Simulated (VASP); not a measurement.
# Si (P6_3/mmc) in VASP: a series of runs

The runs below take Si through relaxation of shape and atoms at fixed volume, with r2SCAN.

Program: VASP 6.6.1. These are calculated values, not measurements. Logs are shortened: lines on timing, memory, paths and dates and some standing lists are left out, and cuts for length are marked.

## 1. The cell of the first run

The structure is hexagonal, space group P6_3/mmc (No. 194). The conventional cell has a = 2.334 Å, b = 2.334 Å, c = 3.949 Å, α = 90.00°, β = 90.00°, γ = 120.00°. Within 3.1 Å of Si (site symmetry -6m2) lie 12 Si at 2.33 to 2.39 Å.

This isn't the form of Si at room conditions, which is diamond.

## 2. Relaxation of shape and atoms at fixed volume, r2SCAN (9.31 Å³/atom)

The input, POSCAR:

```
Si
1.0
    2.3337473762      0.0000000000      0.0000000000
   -1.1668736881      2.0210845138      0.0000000000
    0.0000000000      0.0000000000      3.9485452996
Si
2
Direct
    0.3333333333      0.6666666667      0.2500000000
    0.6666666667      0.3333333333      0.7500000000
```

The input, INCAR.step1:

```
SYSTEM = Si
ALGO = Normal
EDIFF = 1E-4
ENCUT = 600
GGA = PE
ISMEAR = 0
LASPH = .True.
LCHARG = .False.
LREAL = .False.
LWAVE = .True.
NELM = 60
PREC = Accurate
SIGMA = 0.05
```

The input, INCAR.step2:

```
SYSTEM = Si
ALGO = Normal
EDIFF = 1E-6
EDIFFG = -0.01
ENCUT = 600
IBRION = 2
ISIF = 4
ISMEAR = 0
ISTART = 1
LASPH = .True.
LCHARG = .False.
LMIXTAU = .True.
LREAL = .False.
LWAVE = .False.
METAGGA = R2SCAN
NELM = 60
NSW = 60
PREC = Accurate
SIGMA = 0.05
```

The input, KPOINTS:

```
k-points
0
Gamma
  22 22 12
  0 0 0
```

Potentials or basis: VASP PAW PBE potentials, release 64 (Si).

On the command line:

```bash
cat potpaw_PBE.64/Si/POTCAR > POTCAR
cp INCAR.step1 INCAR
mpirun -np 1 vasp_std > vasp.out
cp INCAR.step2 INCAR
mpirun -np 1 vasp_std > vasp.out
```

OUTCAR:

```text
SYSTEM = Si
   EDIFF = 1E-6
   EDIFFG = -0.01
   ENCUT = 600
   IBRION = 2
   ISIF = 4
   ISMEAR = 0
   ISTART = 1
   LASPH = .True.
   LREAL = .False.
   METAGGA = R2SCAN
   NELM = 60
   NSW = 60
   PREC = Accurate

 ion  position               nearest neighbor table
   1  0.333  0.667  0.250-   2 2.39   2 2.39   2 2.39   2 2.39   2 2.39   2 2.39
   2  0.667  0.333  0.750-   1 2.39   1 2.39   1 2.39   1 2.39   1 2.39   1 2.39

  LATTYP: Found a hexagonal cell.
 ALAT       =     2.3337473762
 C/A-ratio  =     1.6919334714

  Lattice vectors:

 A1 = (   2.3337473762,   0.0000000000,   0.0000000000)
 A2 = (  -1.1668736881,   2.0210845138,   0.0000000000)
 A3 = (   0.0000000000,   0.0000000000,   3.9485452996)

Analysis of symmetry for initial positions (statically):
=====================================================================
 Subroutine PRICEL returns:
 Original cell was already a primitive cell.

 Routine SETGRP: Setting up the symmetry group for a
 hexagonal supercell.

 Subroutine GETGRP returns: Found 24 space group operations
 (whereof 12 operations were pure point group operations)
 out of a pool of 24 trial point group operations.

The static configuration has the point symmetry D_3d.
 The point group associated with its full space group is D_6h.

Analysis of symmetry for dynamics (positions and initial velocities):
=====================================================================
 Subroutine PRICEL returns:
 Original cell was already a primitive cell.

 Routine SETGRP: Setting up the symmetry group for a
 hexagonal supercell.

 Subroutine GETGRP returns: Found 24 space group operations
 (whereof 12 operations were pure point group operations)
 out of a pool of 24 trial point group operations.

The dynamic configuration has the point symmetry D_3d.
 The point group associated with its full space group is D_6h.

 Subroutine INISYM returns: Found 24 space group operations
 (whereof 12 operations are pure point group operations),
 and found     1 'primitive' translations

----------------------------------------------------------------------------------------

                                     Primitive cell

  volume of cell :      18.6241

  direct lattice vectors                    reciprocal lattice vectors
     2.333747376  0.000000000  0.000000000     0.428495393  0.247391931  0.000000000
    -1.166873688  2.021084514  0.000000000     0.000000000  0.494783861  0.000000000
     0.000000000  0.000000000  3.948545300     0.000000000  0.000000000  0.253257826

  length of vectors
     2.333747376  2.333747376  3.948545300     0.494783861  0.494783861  0.253257826

  position of ions in fractional coordinates (direct lattice)
     0.333333333  0.666666667  0.250000000
     0.666666667  0.333333333  0.750000000

  ion indices of the primitive-cell ions
   primitive index   ion index
                 1           1
                 2           2

----------------------------------------------------------------------------------------

 KPOINTS: k-points

Automatic generation of k-mesh.
 Grid dimensions read from file:
 generate k-points for:   22   22   12

 Generating k-lattice:

  Cartesian coordinates                     Fractional coordinates (reciprocal lattice)
     0.019477063  0.011245088  0.000000000     0.045454545  0.000000000  0.000000000
     0.000000000  0.022490176  0.000000000     0.000000000  0.045454545  0.000000000
     0.000000000  0.000000000  0.021104819     0.000000000  0.000000000  0.083333333

  Length of vectors
     0.022490176  0.022490176  0.021104819

  Shift w.r.t. Gamma in fractional coordinates (k-lattice)
     0.000000000  0.000000000  0.000000000

 Subroutine IBZKPT returns following result:
 ===========================================

 Found    364 irreducible k-points:

 Following reciprocal coordinates:
            Coordinates               Weight
  0.000000  0.000000  0.000000      1.000000
  0.045455 -0.000000  0.000000      6.000000
  0.090909 -0.000000  0.000000      6.000000
[... 48 lines left out ...]
  band No.  band energies     occupation
      1      -3.1034      2.00000
      2       6.0009      2.00000
      3       6.8975      2.00000
      4      30.2268      0.00000
      5      30.3172      0.00000
      6      30.3172      0.00000
      7      30.6482      0.00000
      8      30.6482      0.00000

 k-point     2 :       0.0455   -0.0000    0.0000
  band No.  band energies     occupation
      1      -3.0262      2.00000
      2       6.0727      2.00000
      3       6.9698      2.00000
      4      28.3062      0.00000
      5      29.1865      0.00000
      6      30.1461      0.00000
      7      31.4809      0.00000
      8      31.8582      0.00000

 k-point     3 :       0.0909   -0.0000    0.0000
  band No.  band energies     occupation
      1      -2.7949      2.00000
      2       6.2882      2.00000
      3       7.1860      2.00000
      4      25.8380      0.00000
      5      28.0149      0.00000
      6      29.4105      0.00000
      7      31.5899      0.00000
      8      33.1824      0.00000

 k-point     4 :       0.1364    0.0000    0.0000
  band No.  band energies     occupation
      1      -2.4102      2.00000
      2       6.6475      2.00000
      3       7.5428      2.00000
      4      23.3020      0.00000
      5      26.9591      0.00000
      6      28.2848      0.00000
      7      31.1860      0.00000
      8      31.7442      0.00000

 k-point     5 :       0.1818    0.0000    0.0000
  band No.  band energies     occupation
      1      -1.8734      2.00000
      2       7.1507      2.00000
      3       8.0338      2.00000
      4      20.8183      0.00000
      5      26.0255      0.00000
      6      26.9077      0.00000
      7      29.2522      0.00000
      8      30.3506      0.00000
[... 177 lines left out ...]
 k-point    22 :       0.4545    0.0455    0.0000
  band No.  band energies     occupation
      1       5.1965      2.00000
      2       6.7762      2.00000
      3      13.8944      2.00000
      4      14.9211      2.00000
      5      15.7503      2.00000
      6      16.6013      2.00000
      7      22.1487      0.00000
      8      27.2786      0.00000

 k-point    23 :       0.0909    0.0909    0.0000
  band No.  band energies     occupation
      1      -2.1799      2.00000
      2       6.8631      2.00000
      3       7.7548      2.00000
      4      23.1350      0.00000
      5      23.8754      0.00000
      6      30.8301      0.00000
      7      31.1621      0.00000
      8      31.2803      0.00000

 k-point    24 :       0.1364    0.0909    0.0000
  band No.  band energies     occupation
      1      -1.6439      2.00000
      2       7.3664      2.00000
      3       8.2419      2.00000
      4      20.9196      0.00000
      5      22.5712      0.00000
      6      29.2154      0.00000
      7      29.2626      0.00000
      8      30.8941      0.00000

 [... further k-points ...]

------------------------ aborting loop because EDIFF is reached ----------------------------------------

  FORCE on cell =-STRESS in cart. coord.  units (eV):
  Direction    XX          YY          ZZ          XY          YZ          ZX
  --------------------------------------------------------------------------------------
  -------------------------------------------------------------------------------------
  Total       11.1326409     11.1326409     11.1180782      0.0000000     -0.0000000      0.0000000
  in kB      957.7084995    957.7084994    956.4557086      0.0000000     -0.0000000      0.0000000
  external PRESSURE =     957.2909025 kB  Pullay stress =       0.0000000 kB

 VOLUME and BASIS-vectors are now :
 -----------------------------------------------------------------------------
  energy-cutoff  :      600.00
  volume of cell :       18.62
      direct lattice vectors                 reciprocal lattice vectors
     2.333747376  0.000000000  0.000000000     0.428495393  0.247391931  0.000000000
    -1.166873688  2.021084514  0.000000000     0.000000000  0.494783861  0.000000000
     0.000000000  0.000000000  3.948545300     0.000000000  0.000000000  0.253257826

 POSITION                                       TOTAL-FORCE (eV/Angst)
 -----------------------------------------------------------------------------------
     -0.00000      1.34739      0.98714        -0.000000      0.000000      0.000000
      1.16687      0.67369      2.96141         0.000000      0.000000      0.000000
 -----------------------------------------------------------------------------------
    total drift:                                0.000000     -0.000000     -0.000000

  FREE ENERGIE OF THE ION-ELECTRON SYSTEM (eV)
  ---------------------------------------------------
  free  energy   TOTEN  =       -14.3361721022 eV

  energy  without entropy=      -14.3354199771  energy(sigma->0) =      -14.33579604

 reached required accuracy - stopping structural energy minimisation
```

Run time: 3.9 min. Hardware: 1 thread of Intel Xeon 8259CL, shared host; peak memory 0.18 GiB.

Results:

```
Free energy             : -14.3362 eV
Pressure after relaxing : 95.7 GPa
Band gap on the k mesh  : zero (bands 4 and 5 overlap by 16.72 eV)
```

Final structure:
```cif
data_structure
_symmetry_space_group_name_H-M 'P 1'
_symmetry_Int_Tables_number 1
_cell_length_a 2.3337
_cell_length_b 2.3337
_cell_length_c 3.9485
_cell_angle_alpha 90.000
_cell_angle_beta 90.000
_cell_angle_gamma 120.000
_cell_volume 18.62
loop_
_atom_site_label
_atom_site_type_symbol
_atom_site_fract_x
_atom_site_fract_y
_atom_site_fract_z
_atom_site_occupancy
Si1 Si 0.33333 0.66667 0.25000 1
Si2 Si 0.66667 0.33333 0.75000 1
```

Caveat: the PAW data sets were made with another functional, which shifts forces and pressure a little.

## 3. Relaxation of shape and atoms at fixed volume, r2SCAN (13.15 Å³/atom)

This run uses another cell than the first one, of 13.15 Å³/atom.

The input, POSCAR:

```
Si
1.0
    2.6063804071      0.0000000000      0.0000000000
   -1.3031902036      2.2571916445      0.0000000000
    0.0000000000      0.0000000000      4.4692178635
Si
2
Direct
    0.3333333333      0.6666666667      0.2500000000
    0.6666666667      0.3333333333      0.7500000000
```

The input, INCAR.step1:

```
PREC = Accurate
ENCUT = 600
ISMEAR = 0
SIGMA = 0.05
LREAL = False
LASPH = True
NELM = 80
GGA = PE
ALGO = Normal
EDIFF = 1E-4
LWAVE = True
LCHARG = False
```

The input, INCAR.step2:

```
PREC = Accurate
ENCUT = 600
EDIFF = 1E-6
ISMEAR = 0
SIGMA = 0.05
LREAL = False
LASPH = True
NELM = 80
ALGO = Normal
ISIF = 4
LWAVE = False
LCHARG = False
METAGGA = R2SCAN
LMIXTAU = True
IBRION = 2
NSW = 60
EDIFFG = -0.01
ISTART = 1
```

The input, KPOINTS:

```
regular mesh
0
Gamma
  20 20 10
```

Potentials or basis: VASP PAW PBE potentials, release 64 (Si).

On the command line:

```bash
cat potpaw_PBE.64/Si/POTCAR > POTCAR
cp INCAR.step1 INCAR
mpirun -np 1 vasp_std > vasp.out
cp INCAR.step2 INCAR
mpirun -np 1 vasp_std > vasp.out
```

Wall time 7 min (1 thread of Intel Xeon 8259CL, shared host); peak memory 0.2 GiB.

Results (log left out):

| Quantity | Value |
| --- | --- |
| Free energy | -16.1244 eV |
| Energy gained by relaxing | 0.0 meV/atom |
| Ionic steps | 3 |
| Pressure after relaxing | 4.2 GPa |
| Band gap on the k mesh | zero (bands 4 and 5 overlap by 14.26 eV) |

Final structure:
```
Si
1.0
     2.60932    0.00000    0.00000
    -1.30466    2.25974    0.00000
     0.00000    0.00000    4.45915
Si
2
Cartesian
  0.0000 1.5065 1.1148
  1.3047 0.7532 3.3444
```

Levels at points of the mesh, in eV from the Fermi level:
| k point | band 1 | band 2 | band 3 | band 4 | band 5 | band 6 | band 7 | band 8 |
| --- | --- | --- | --- | --- | --- | --- | --- | --- |
| (0.00, 0.00, 0.00) | -16.32 | -9.01 | -8.36 | 10.45 | 10.45 | 11.47 | 11.47 | 11.65 |
| (0.50, 0.00, 0.00) | -9.10 | -8.69 | -2.13 | -1.95 | -1.33 | -0.33 | 4.38 | 6.70 |
| (0.00, 0.00, 0.50) | -14.39 | -14.39 | 0.47 | 0.47 | 12.01 | 12.01 | 12.01 | 12.01 |
| (0.50, 0.00, 0.50) | -7.40 | -7.40 | -6.61 | -6.61 | 6.06 | 6.06 | 6.57 | 6.57 |

Caveat: the PAW data sets were made with another functional, which shifts forces and pressure a little.

## 4. Relaxation of shape and atoms at fixed volume, r2SCAN (12.60 Å³/atom)

This run uses another cell than the first one, of 12.60 Å³/atom.

The input, POSCAR:

```
Si
1.0
    2.5727373249      0.0000000000      0.0000000000
   -1.2863686625      2.2280558806      0.0000000000
    0.0000000000      0.0000000000      4.3957484368
Si
2
Direct
    0.3333333333      0.6666666667      0.2500000000
    0.6666666667      0.3333333333      0.7500000000
```

The input, INCAR.step1:

```
SYSTEM = Si
ALGO = Normal
EDIFF = 1E-4
ENCUT = 600
GGA = PE
ISMEAR = 0
LASPH = .True.
LCHARG = .False.
LREAL = .False.
LWAVE = .True.
NELM = 60
PREC = Accurate
SIGMA = 0.05
```

The input, INCAR.step2:

```
SYSTEM = Si
ALGO = Normal
EDIFF = 1E-6
EDIFFG = -0.01
ENCUT = 600
IBRION = 2
ISIF = 4
ISMEAR = 0
ISTART = 1
LASPH = .True.
LCHARG = .False.
LMIXTAU = .True.
LREAL = .False.
LWAVE = .False.
METAGGA = R2SCAN
NELM = 60
NSW = 60
PREC = Accurate
SIGMA = 0.05
```

The input, KPOINTS:

```
k-points
0
Gamma
  20 20 10
  0 0 0
```

On the command line:

```bash
cat potpaw_PBE.64/Si/POTCAR > POTCAR
cp INCAR.step1 INCAR
mpirun -np 1 vasp_std > vasp.out
cp INCAR.step2 INCAR
mpirun -np 1 vasp_std > vasp.out
```

It took 4.1 min on 1 thread of Intel Xeon Platinum 8259CL at 2.50GHz (Skylake/Cascade Lake), shared host; peak memory 0.19 GiB.

Results (log left out):

| Quantity | Value |
| --- | --- |
| Free energy | -16.0784 eV |
| Energy gained by relaxing | 0.1 meV/atom |
| Ionic steps | 3 |
| Pressure after relaxing | 9.5 GPa |
| Band gap on the k mesh | zero (bands 4 and 5 overlap by 14.54 eV) |

Stress tensor (GPa, compression positive):
```
9.46 0.00 0.00
0.00 9.46 0.00
0.00 0.00 9.61
```

Step by step:
```csv
step,energy change (eV),largest force (eV/Å),pressure (GPa),volume (Å³)
1,0.0000,0.0000,9.57,25.20
2,-0.0002,0.0000,9.54,25.20
3,-0.0003,0.0000,9.51,25.20
```

Final structure:
```
Si
1.0
     2.57763    0.00000    0.00000
    -1.28882    2.23230    0.00000
     0.00000    0.00000    4.37906
Si
2
Direct
  0.33333 0.66667 0.25000
  0.66667 0.33333 0.75000
```

Levels at points of the mesh, in eV from the Fermi level:
```
           k point  band 2  band 3  band 4  band 5  band 6  band 7
(0.00, 0.00, 0.00)   -9.05   -8.64   10.75   10.75   11.65   11.65
(0.50, 0.00, 0.00)   -8.98   -2.04   -2.04   -1.15   -0.48    4.49
(0.00, 0.00, 0.50)  -14.74    0.62    0.62   12.38   12.38   12.38
(0.50, 0.00, 0.50)   -7.64   -6.74   -6.74    6.22    6.22    6.90
```

Caveat: the PAW data sets were made with another functional, which shifts forces and pressure a little.

## 5. Relaxation of shape and atoms at fixed volume, r2SCAN (10.96 Å³/atom)

This run uses another cell than the first one, of 10.96 Å³/atom.

The input, POSCAR:

```
Si
1.0
    2.4614537740      0.0000000000      0.0000000000
   -1.2307268870      2.1316814985      0.0000000000
    0.0000000000      0.0000000000      4.1758271744
Si
2
Direct
    0.3333333333      0.6666666667      0.2500000000
    0.6666666667      0.3333333333      0.7500000000
```

The input, INCAR.step1:

```
PREC = Accurate
ENCUT = 600
ISMEAR = 0
SIGMA = 0.05
LREAL = False
LASPH = True
NELM = 60
GGA = PE
ALGO = Normal
EDIFF = 1E-4
LWAVE = True
LCHARG = False
```

The input, INCAR.step2:

```
PREC = Accurate
ENCUT = 600
EDIFF = 1E-7
ISMEAR = 0
SIGMA = 0.05
LREAL = False
LASPH = True
NELM = 60
ALGO = Normal
ISIF = 4
LWAVE = False
LCHARG = False
METAGGA = R2SCAN
LMIXTAU = True
IBRION = 2
NSW = 60
EDIFFG = -0.01
ISTART = 1
```

The input, KPOINTS:

```
Automatic mesh
0
Gamma
  20 20 12
```

On the command line:

```bash
cat potpaw_PBE.64/Si/POTCAR > POTCAR
cp INCAR.step1 INCAR
mpirun -np 1 vasp_std > vasp.out
cp INCAR.step2 INCAR
mpirun -np 1 vasp_std > vasp.out
```

Wall time 5.7 min (1 thread of Intel Xeon Platinum 8259CL at 2.50GHz (Skylake/Cascade Lake), shared host); peak memory 0.18 GiB.

It converged, with:

- Free energy: -15.6287 eV
- Energy gained by relaxing: 0.2 meV/atom
- Ionic steps: 3
- Pressure after relaxing: 37.5 GPa
- Band gap on the k mesh: zero (bands 4 and 5 overlap by 15.68 eV)

Step by step:
| step | energy change (eV) | largest force (eV/Å) | pressure (GPa) | volume (Å³) |
| --- | --- | --- | --- | --- |
| 1 | 0.0000 | 0.0000 | 37.44 | 21.91 |
| 2 | -0.0003 | 0.0000 | 37.45 | 21.91 |
| 3 | -0.0004 | 0.0000 | 37.45 | 21.91 |

Final structure:
```cif
data_structure
_symmetry_space_group_name_H-M 'P 1'
_symmetry_Int_Tables_number 1
_cell_length_a 2.4650
_cell_length_b 2.4650
_cell_length_c 4.1640
_cell_angle_alpha 90.000
_cell_angle_beta 90.000
_cell_angle_gamma 120.000
_cell_volume 21.91
loop_
_atom_site_label
_atom_site_type_symbol
_atom_site_fract_x
_atom_site_fract_y
_atom_site_fract_z
_atom_site_occupancy
Si1 Si 0.33333 0.66667 0.25000 1
Si2 Si 0.66667 0.33333 0.75000 1
```

Levels at points of the mesh, in eV from the Fermi level:
```csv
k point,band 1,band 2,band 3,band 4,band 5,band 6,band 7,band 8
"(0.00, 0.00, 0.00)",-18.25,-9.70,-9.46,11.97,11.97,12.36,12.36,12.58
"(0.50, 0.00, 0.00)",-10.08,-10.00,-2.38,-1.92,-1.07,-0.82,5.04,7.64
"(0.00, 0.00, 0.50)",-16.05,-16.05,0.77,0.77,13.43,13.43,13.43,13.43
"(0.50, 0.00, 0.50)",-8.50,-8.50,-7.20,-7.20,6.92,6.92,7.09,7.09
```

Caveat: the PAW data sets were made with another functional, which shifts forces and pressure a little.

## 6. Overview

| cell | k mesh | gap on the mesh (eV) | pressure (GPa) |
| --- | --- | --- | --- |
| relaxed from a = 2.334, b = 2.334, c = 3.949 Å, angles 90.0, 90.0, 120.0°, 2 atoms | 22 × 22 × 12 | none | 95.7 |
| relaxed from a = 2.606, b = 2.606, c = 4.469 Å, angles 90.0, 90.0, 120.0°, 2 atoms | 20 × 20 × 10 | none | 4.2 |
| relaxed from a = 2.573, b = 2.573, c = 4.396 Å, angles 90.0, 90.0, 120.0°, 2 atoms | 20 × 20 × 10 | none | 9.5 |
| relaxed from a = 2.461, b = 2.461, c = 4.176 Å, angles 90.0, 90.0, 120.0°, 2 atoms | 20 × 20 × 12 | none | 37.5 |

Alike in all rows: task relaxation of shape and atoms at fixed volume; level r2SCAN; potentials or basis VASP PAW PBE potentials, release 64 (Si); no spin polarisation; cutoff (eV) 600; smearing gaussian 0.05 eV.

Caveats: the PAW data sets were made with another functional, which shifts forces and pressure a little.

Total energies depend on the potentials used, so only differences within one code and one set of settings carry meaning.
